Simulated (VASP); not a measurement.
# CoO (Fm-3m) in VASP: a series of runs

Runs on CoO. Level: PBE. Tasks: single point.

All numbers are computed with VASP 6.6.1; they aren't measurements. Logs are shortened: lines on timing, memory, paths and dates and some standing lists are left out, and cuts for length are marked.

## Step 1: The cell of the first run

The structure is cubic, space group Fm-3m (No. 225). Conventional cell: a = 4.347 Å, b = 4.347 Å, c = 4.347 Å, α = 90.00°, β = 90.00°, γ = 90.00°. Co (site symmetry m-3m) has 6 O at 2.17 Å within 2.9 Å. O (site symmetry m-3m) has 6 Co at 2.17 Å within 2.9 Å.

## Step 2: Single point, PBE, collinear spin, ferromagnetic start

INCAR reads:

```
ALGO = Normal ; EDIFF = 1E-6
ENCUT = 520 ; GGA = PE
ISIF = 2 ; ISMEAR = -1
ISPIN = 2 ; LASPH = T
LCHARG = F ; LMAXMIX = 4
LORBIT = 11 ; LREAL = F
LWAVE = F ; MAGMOM = 2 0
NBANDS = 18 ; NELM = 150
PREC = Accurate ; SIGMA = 0.05
```

KPOINTS reads:

```
k-points
0
Gamma
  11 11 11
```

POSCAR reads:

```
CoO
1.0
    0.0000000000      2.1733064236      2.1733064236
    2.1733064236      0.0000000000      2.1733064236
    2.1733064236      2.1733064236      0.0000000000
Co O
1 1
Direct
    0.0000000000      0.0000000000      0.0000000000
    0.5000000000      0.5000000000      0.5000000000
```

Potentials or basis: VASP PAW PBE potentials, release 64 (Co, O).

On the command line:

```bash
cat potpaw_PBE.64/Co/POTCAR potpaw_PBE.64/O/POTCAR > POTCAR
mpirun -np 1 vasp_std > vasp.out
```

OUTCAR:

```text
EDIFF = 1E-6
   ENCUT = 520
   GGA = PE
   ISIF = 2
   ISMEAR = -1
   ISPIN = 2
   LASPH = T
   LORBIT = 11
   LREAL = F
   NELM = 150
   PREC = Accurate

 ion  position               nearest neighbor table
   1  0.000  0.000  0.000-   2 2.17   2 2.17   2 2.17   2 2.17   2 2.17   2 2.17
   2  0.500  0.500  0.500-   1 2.17   1 2.17   1 2.17   1 2.17   1 2.17   1 2.17

  LATTYP: Found a face centered cubic cell.
 ALAT       =     4.3466128472

  Lattice vectors:

 A1 = (   0.0000000000,   2.1733064236,   2.1733064236)
 A2 = (   2.1733064236,   0.0000000000,   2.1733064236)
 A3 = (   2.1733064236,   2.1733064236,   0.0000000000)

Analysis of symmetry for initial positions (statically):
=====================================================================
 Subroutine PRICEL returns:
 Original cell was already a primitive cell.

 Routine SETGRP: Setting up the symmetry group for a
 face centered cubic supercell.

 Subroutine GETGRP returns: Found 48 space group operations
 (whereof 48 operations were pure point group operations)
 out of a pool of 48 trial point group operations.

The static configuration has the point symmetry O_h .

Analysis of symmetry for dynamics (positions and initial velocities):
=====================================================================
 Subroutine PRICEL returns:
 Original cell was already a primitive cell.

 Routine SETGRP: Setting up the symmetry group for a
 face centered cubic supercell.

 Subroutine GETGRP returns: Found 48 space group operations
 (whereof 48 operations were pure point group operations)
 out of a pool of 48 trial point group operations.

The dynamic configuration has the point symmetry O_h .

Analysis of structural, dynamic, and magnetic symmetry:
=====================================================================
 Subroutine PRICEL returns:
 Original cell was already a primitive cell.

 Routine SETGRP: Setting up the symmetry group for a
 face centered cubic supercell.

 Subroutine GETGRP returns: Found 48 space group operations
 (whereof 48 operations were pure point group operations)
 out of a pool of 48 trial point group operations.

The overall configuration has the point symmetry O_h .

 Subroutine INISYM returns: Found 48 space group operations
 (whereof 48 operations are pure point group operations),
 and found     1 'primitive' translations

----------------------------------------------------------------------------------------

                                     Primitive cell

[... 111 lines left out ...]
  volume/ion in A,a.u.               =      10.27        69.27
  Fermi-wavevector in a.u.,A,eV,Ry     =   1.474487  2.786376 29.580589  2.174112
  Thomas-Fermi vector in A             =   2.589252
   LORBIT       =     11    0 simple, 1 ext, 2 COOP (PROOUT), +10 PAW based schemes
   GGA     = PE    functional components
   LHFCALC =     F    Hartree Fock is set to
   AEXX    =    0.0000 exact exchange contribution
   IVDW    =     0    specifies the selected vdW correction
   LEPSILON=     F    determine dielectric tensor
   LRPA    =     F    only Hartree local field effects (RPA)
 spin polarized calculation
  energy-cutoff  :      520.00
  volume of cell :       20.53
 maximum number of plane-waves:       564
   NGX = 11   NGY = 11   NGZ = 11

 number of electron      14.9999996 magnetization       2.9832650

 Free energy of the ion-electron system (eV)
  ---------------------------------------------------
  ext. energy  EPLUGINS =         0.00000000
  ---------------------------------------------------
  free energy    TOTEN  =       -13.01400431 eV

  energy without entropy =      -12.97868351  energy(sigma->0) =      -12.99634391

 E-fermi :   7.0647     XC(G=0): -12.0656

 val. band max:        7.0625576214   @ k =   0.3636   0.2727   0.0909
 cond. band min:       7.0768617543   @ k =  -0.1818   0.2727   0.0909
 fundamental gap:      0.0143041329
 Fermi energy:         7.0646755210

 spin component 1

 k-point     1 :       0.0000    0.0000    0.0000
  band No.  band energies     occupation
      1     -12.5781      1.00000
      2       3.8268      1.00000
      3       3.8268      1.00000
      4       4.0670      1.00000
      5       4.0670      1.00000
      6       4.0670      1.00000
[... 493 lines left out ...]
     17      33.8856      0.00000
     18      35.7134      0.00000

 [... further k-points ...]

 spin component 2

 k-point     1 :       0.0000    0.0000    0.0000
  band No.  band energies     occupation
      1     -12.0499      1.00000
      2       4.7960      1.00000
      3       4.7960      1.00000
      4       4.7960      1.00000
      5       6.0921      1.00000
      6       6.0921      1.00000
[... 493 lines left out ...]
     17      34.4892      0.00000
     18      36.2797      0.00000

 [... further k-points ...]

------------------------ aborting loop because EDIFF is reached ----------------------------------------

  FORCE on cell =-STRESS in cart. coord.  units (eV):
  Direction    XX          YY          ZZ          XY          YZ          ZX
  --------------------------------------------------------------------------------------
  -------------------------------------------------------------------------------------
  Total       -1.3962227     -1.3962227     -1.3962227      0.0000000      0.0000000     -0.0000000
  in kB     -108.9613276   -108.9613276   -108.9613276      0.0000000      0.0000000     -0.0000000
  external PRESSURE =    -108.9613276 kB  Pullay stress =       0.0000000 kB

 VOLUME and BASIS-vectors are now :
 -----------------------------------------------------------------------------
  energy-cutoff  :      520.00
  volume of cell :       20.53
      direct lattice vectors                 reciprocal lattice vectors
     0.000000000  2.173306424  2.173306424    -0.230064198  0.230064198  0.230064198
     2.173306424  0.000000000  2.173306424     0.230064198 -0.230064198  0.230064198
     2.173306424  2.173306424  0.000000000     0.230064198  0.230064198 -0.230064198

 POSITION                                       TOTAL-FORCE (eV/Angst)
 -----------------------------------------------------------------------------------
      0.00000      0.00000      0.00000        -0.000000     -0.000000     -0.000000
      2.17331      2.17331      2.17331         0.000000      0.000000      0.000000
 -----------------------------------------------------------------------------------
    total drift:                                0.000000     -0.000000     -0.000000

  FREE ENERGIE OF THE ION-ELECTRON SYSTEM (eV)
  ---------------------------------------------------
  free  energy   TOTEN  =       -13.0140043098 eV

  energy  without entropy=      -12.9786835054  energy(sigma->0) =      -12.99634391

 total charge

# of ion       s       p       d       tot
------------------------------------------
    1        0.278   0.318   7.101   7.698
    2        1.556   3.395   0.000   4.951
--------------------------------------------------
tot          1.834   3.713   7.101  12.649

 magnetization (x)

# of ion       s       p       d       tot
------------------------------------------
    1        0.020   0.016   2.577   2.613
    2        0.027   0.287   0.000   0.314
--------------------------------------------------
tot          0.046   0.304   2.577   2.927
```

stdout:

```text
POSCAR found type information on POSCAR CoO
 POSCAR found :  2 types and       2 ions
 scaLAPACK will be used
 LDA part: xc-table for (Slater+PW92), standard interpolation
 POSCAR, INCAR and KPOINTS ok, starting setup
 FFT: planning ... GRIDC
 FFT: planning ... GRID_SOFT
 FFT: planning ... GRID
 WAVECAR not read
 entering main loop
```

Run time: 16 s. Hardware: 1 thread of Intel Xeon 6975P-C (Granite Rapids), shared host; peak memory 0.17 GiB.

What came out:

| Item | Value |
| --- | --- |
| Free energy | -13.0140 eV |
| Pressure | -10.9 GPa |
| Band gap on the k mesh | zero (filled and empty bands overlap) |
| Net moment | 2.98 μB per cell |
| Site moments | Co +2.61; O +0.31 μB |
| Valence electrons inside the program's atomic spheres | Co 7.70; O 4.95 |

Levels at points of the mesh, in eV from the Fermi level:
Spin up:
```
           k point  band 6  band 7  band 8  band 9  band 10  band 11  band 12  band 13
(0.00, 0.00, 0.00)   -3.00   -2.85   -2.85   -2.85     0.72    16.68    17.69    17.69
```
Spin down:
```csv
k point,band 2,band 3,band 4,band 5,band 6,band 7,band 8,band 9,band 10,band 11
"(0.00, 0.00, 0.00)",-2.27,-2.27,-2.27,-0.97,-0.97,-0.97,0.15,0.15,1.27,16.58
```

Caveat: a cell with one magnetic atom can't hold antiferromagnetic order, which such compounds often take; semilocal functionals often make such compounds metallic where correlation or magnetic order opens a gap, which also shifts bond lengths. With open d or f shells a metallic result of PBE can be an artefact of self-interaction; +U or a hybrid may open a gap.

## Step 3: Single point, PBE

This run uses another cell than the first one, of 9.68 Å³/atom, 0.943 times its volume.

INCAR reads:

```
SYSTEM = CoO
PREC     = Accurate       ! precision mode
ENCUT    = 520            ! plane-wave cutoff, eV
EDIFF    = 1E-6           ! SCF threshold, eV
ISMEAR   = -1             ! smearing method
SIGMA    = 0.05           ! smearing width, eV
LREAL    = .FALSE.        ! projectors in reciprocal space
LASPH    = .TRUE.         ! aspherical terms in the spheres
NELM     = 80             ! most SCF steps
ALGO     = Normal         ! electronic algorithm
ISIF     = 2              ! what is computed and relaxed
LWAVE    = .FALSE.        ! write WAVECAR
LCHARG   = .FALSE.        ! write CHGCAR
GGA      = PE             ! functional
NBANDS   = 14             ! bands
```

KPOINTS reads:

```
Automatic mesh
0
G
  11 11 11
  0 0 0
```

POSCAR reads:

```
CoO
1.0
    0.0000000000      2.1315016600      2.1315016600
    2.1315016600      0.0000000000      2.1315016600
    2.1315016600      2.1315016600      0.0000000000
Co O
1 1
Direct
    0.0000000000      0.0000000000      0.0000000000
    0.5000000000      0.5000000000      0.5000000000
```

Potentials or basis: VASP PAW PBE potentials, release 64 (Co, O).

On the command line:

```bash
cat potpaw_PBE.64/Co/POTCAR potpaw_PBE.64/O/POTCAR > POTCAR
mpirun -np 1 vasp_std > vasp.out
```

Run time: 20 s. Hardware: 1 thread of Intel Xeon Platinum 8375C at 2.90GHz (Ice Lake), shared host; peak memory 0.14 GiB.

The run converged. Its results:

- Free energy: -12.5816 eV
- Pressure: -19.6 GPa

Levels at points of the mesh, in eV from the Fermi level:
```csv
k point,band 4,band 5,band 6,band 7,band 8,band 9,band 10,band 11,band 12,band 13
"(0.00, 0.00, 0.00)",-3.29,-1.36,-1.36,-1.36,-0.99,-0.99,1.33,17.06,18.66,18.66
```

Caveat: an odd number of electrons without spin polarisation forces a metal; a magnetic or distorted state may lie lower; the run has no spin polarisation; semilocal functionals often make such compounds metallic where correlation or magnetic order opens a gap, which also shifts bond lengths. Spin polarisation is off, so any magnetic state and its effect on volume and gap are missing.

## Step 4: Single point, PBE, collinear spin, ferromagnetic start

This run uses another cell than the first one, of 9.68 Å³/atom, 0.943 times its volume.

INCAR reads:

```
SYSTEM = CoO
  PREC = Accurate
  ENCUT = 520
  EDIFF = 1E-6
  ISMEAR = -1
  SIGMA = 0.05
  LREAL = .FALSE.
  LASPH = .TRUE.
  NELM = 150
  ALGO = Normal
  ISIF = 2
  LWAVE = .FALSE.
  LCHARG = .TRUE.
  ISPIN = 2
  MAGMOM = 2 0
  LORBIT = 11
  LMAXMIX = 4
  GGA = PE
  LELF = .TRUE.
  LVHAR = .TRUE.
  NBANDS = 18
```

KPOINTS is that of step 3.

POSCAR is that of step 3.

On the command line:

```bash
cat potpaw_PBE.64/Co/POTCAR potpaw_PBE.64/O/POTCAR > POTCAR
mpirun -np 1 vasp_std > vasp.out
```

It took 41 s on 1 thread of Intel Xeon Platinum 8375C at 2.90GHz (Ice Lake), shared host; peak memory 0.17 GiB.

It converged, with:

| Item | Value |
| --- | --- |
| Free energy | -13.0624 eV |
| Pressure | -2.4 GPa |
| Net moment | 2.90 μB per cell |
| Site moments | Co +2.55; O +0.29 μB |
| Valence electrons inside the program's atomic spheres | Co 7.79; O 4.98 |

Levels at points of the mesh, in eV from the Fermi level:
Spin up:
```csv
k point,band 6,band 7,band 8,band 9,band 10,band 11,band 12,band 13
"(0.00, 0.00, 0.00)",-3.10,-3.05,-3.05,-3.05,1.00,16.86,18.13,18.13
```
Spin down:
```csv
k point,band 4,band 5,band 6,band 7,band 8,band 9
"(0.00, 0.00, 0.00)",-2.54,-1.09,-1.09,-1.09,0.07,0.07
```

Caveat: a cell with one magnetic atom can't hold antiferromagnetic order, which such compounds often take; semilocal functionals often make such compounds metallic where correlation or magnetic order opens a gap, which also shifts bond lengths. With open d or f shells a metallic result of PBE can be an artefact of self-interaction; +U or a hybrid may open a gap.

## Step 5: Single point, PBE, collinear spin, ferromagnetic start

This run uses another cell than the first one, of 9.68 Å³/atom, 0.943 times its volume.

INCAR reads:

```
SYSTEM = CoO
ALGO = Normal
EDIFF = 1E-6
ENCUT = 520
GGA = PE
ISIF = 2
ISMEAR = -1
ISPIN = 2
LASPH = .True.
LCHARG = .False.
LMAXMIX = 4
LORBIT = 11
LREAL = .False.
LWAVE = .False.
MAGMOM = 1.71 0
NBANDS = 18
NELM = 150
PREC = Accurate
SIGMA = 0.05
```

KPOINTS reads:

```
k-points
0
Gamma
  11 11 11
  0 0 0
```

POSCAR is that of step 4.

On the command line:

```bash
cat potpaw_PBE.64/Co/POTCAR potpaw_PBE.64/O/POTCAR > POTCAR
mpirun -np 1 vasp_std > vasp.out
```

It took 46 s on 1 thread of Intel Xeon Platinum 8375C at 2.90GHz (Ice Lake), shared host; peak memory 0.16 GiB.

It converged, with:

```yaml
Free_energy: -13.0624 eV
Pressure: -2.3 GPa
Net_moment: 2.90 μB per cell
Site_moments: Co +2.55; O +0.29 μB
Valence_electrons_inside_the_program's_atomic_spheres: Co 7.79; O 4.98
```

Levels at points of the mesh, in eV from the Fermi level:
Spin up:
```
           k point  band 6  band 7  band 8  band 9  band 10  band 11  band 12  band 13
(0.00, 0.00, 0.00)   -3.10   -3.05   -3.05   -3.05     1.00    16.86    18.13    18.13
```
Spin down:
| k point | band 2 | band 3 | band 4 | band 5 | band 6 | band 7 | band 8 | band 9 | band 10 | band 11 |
| --- | --- | --- | --- | --- | --- | --- | --- | --- | --- | --- |
| (0.00, 0.00, 0.00) | -2.54 | -2.54 | -2.54 | -1.09 | -1.09 | -1.09 | 0.07 | 0.07 | 1.53 | 16.77 |

Caveat: a cell with one magnetic atom can't hold antiferromagnetic order, which such compounds often take; semilocal functionals often make such compounds metallic where correlation or magnetic order opens a gap, which also shifts bond lengths. With open d or f shells a metallic result of PBE can be an artefact of self-interaction; +U or a hybrid may open a gap.

## Step 6: Summary

| spin | cell | gap on the mesh (eV) | pressure (GPa) | moment (μB) |
| --- | --- | --- | --- | --- |
| collinear, ferromagnetic start | a = 3.074 Å, angles 60.0°, 2 atoms | none | -10.9 | 2.98 |
| off | a = 3.014 Å, angles 60.0°, 2 atoms | none | -19.6 | - |
| collinear, ferromagnetic start | a = 3.014 Å, angles 60.0°, 2 atoms | none | -2.3 | 2.90 |

Alike in all rows: task single point; level PBE; potentials or basis VASP PAW PBE potentials, release 64 (Co, O); k mesh 11 × 11 × 11; cutoff (eV) 520; smearing fermi-dirac 0.05 eV.

Caveats: semilocal functionals often make such compounds metallic where correlation or magnetic order opens a gap, which also shifts bond lengths; a cell with one magnetic atom can't hold antiferromagnetic order, which such compounds often take (some runs); an odd number of electrons without spin polarisation forces a metal (some runs); a magnetic or distorted state may lie lower (some runs).

Absolute energies hang on the potentials; compare differences alone.
